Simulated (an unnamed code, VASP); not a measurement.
## C: VASP beside the unnamed code

```
C
1.0
    -2.42911    2.42911    2.42911
     2.42911   -2.42911    2.42911
     2.42911    2.42911   -2.42911
C
8
Direct
  0.31672 0.99127 0.98253
  0.67454 0.67454 0.67454
  0.00000 0.32546 0.00000
  0.00000 0.00000 0.32546
  0.00000 0.67454 0.00000
  0.32546 0.32546 0.32546
  0.67454 0.00000 0.00000
  0.00000 0.00000 0.67454
```

Alike in both runs: task single point; functional r2SCAN; k mesh 8 × 8 × 8; occupations gaussian, width 0.05 eV; no spin polarisation.

```csv
,VASP,unnamed code
version,VASP 6.6.1,unnamed code
potentials or method,"VASP PAW PBE potentials, release 64 (C)","scalar-relativistic, plane waves, PAW"
plane-wave cutoff (eV),660,500
valence electrons in the cell,32,32
```

```tsv
	VASP	unnamed code	unnamed code less VASP
gap on the k mesh at the Fermi level (eV)	2.92	2.94	+0.012
least direct gap on the mesh (eV)	3.90	3.94	+0.035
pressure (GPa)	0.4	0.2	-0.21
traceless stress, the component that is largest in VASP (GPa)	2.97	2.94	-0.037
rms of the force components (eV/Å)	0.447	0.444	-0.0029
```

VASP's potentials were made for PBE, not for r2SCAN. Atom by atom the forces differ by 0.023 eV/Å (rms over components).

Time and hardware:

|  | VASP | unnamed code |
| --- | --- | --- |
| wall time | not given | 34 s |
| run on | 1 core | 2 threads |
| processor | Intel Xeon Platinum 8259CL (Skylake/Cascade Lake) | Arm Neoverse V2 |
| launch command | `mpirun -np 1 vasp_std > vasp.out` | `dft run input.yaml --threads 2 --pin off --max-ram 5120MiB --backend cpu --events-out ev --progress --plain --runs-dir out` |

Each time is that of a single run on a shared host, so it is rough. A run may also have computed things that aren't shown. The unnamed code was a development build. These times show the scale of the cost.
